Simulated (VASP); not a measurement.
MnSb, 4 atoms in the cell. It takes space group P6_3/mmc (No. 194, hexagonal). Conventional cell: a = 4.150 Å, b = 4.150 Å, c = 5.780 Å, α = 90.00°, β = 90.00°, γ = 120.00°. Within 3.8 Å of Sb (site symmetry -6m2) lie 6 Mn at 2.80 Å and 6 Sb at 3.75 Å. Within 3.7 Å of Mn (site symmetry -3m) lie 6 Sb at 2.80 Å and 2 Mn at 2.89 Å. 

- Program: VASP 6.6.1
- Task: single point
- Functional: PBE
- Potentials or basis: VASP PAW PBE potentials, release 64 (Sb_d_GW, Mn_sv)
- Cutoff: 680 eV
- k mesh: 6 × 6 × 4
- Occupations: fermi-dirac, width 0.05 eV
- Spin: collinear spin, ferromagnetic start
- Starting moments: [0.0, 0.0, 5.0, 5.0] μB
- Fixed moment: 10 μB
- Dipole correction: no
- Further INCAR settings: ALGO = Normal; EDIFF = 1e-06; NBANDS = 42

Potentials or basis: VASP PAW PBE potentials, release 64 (Sb_d_GW, Mn_sv).

Launch:

```sh
$ cat potpaw_PBE.64/Sb_d_GW/POTCAR potpaw_PBE.64/Mn_sv/POTCAR > POTCAR
$ mpirun -np 1 vasp_std > vasp.out
```

Hardware: 1 thread of Intel(R) Xeon(R) Platinum 8259CL CPU @ 2.50GHz (Skylake/Cascade Lake), on a shared host.

**Question.** How long does it take, and how much memory?

**Answer.** Run time: 6.5 min on 1 thread of Intel(R) Xeon(R) Platinum 8259CL CPU @ 2.50GHz (Skylake/Cascade Lake), on a shared host, peak memory 0.39 GiB. Counts: scf iterations 17, k points 21.
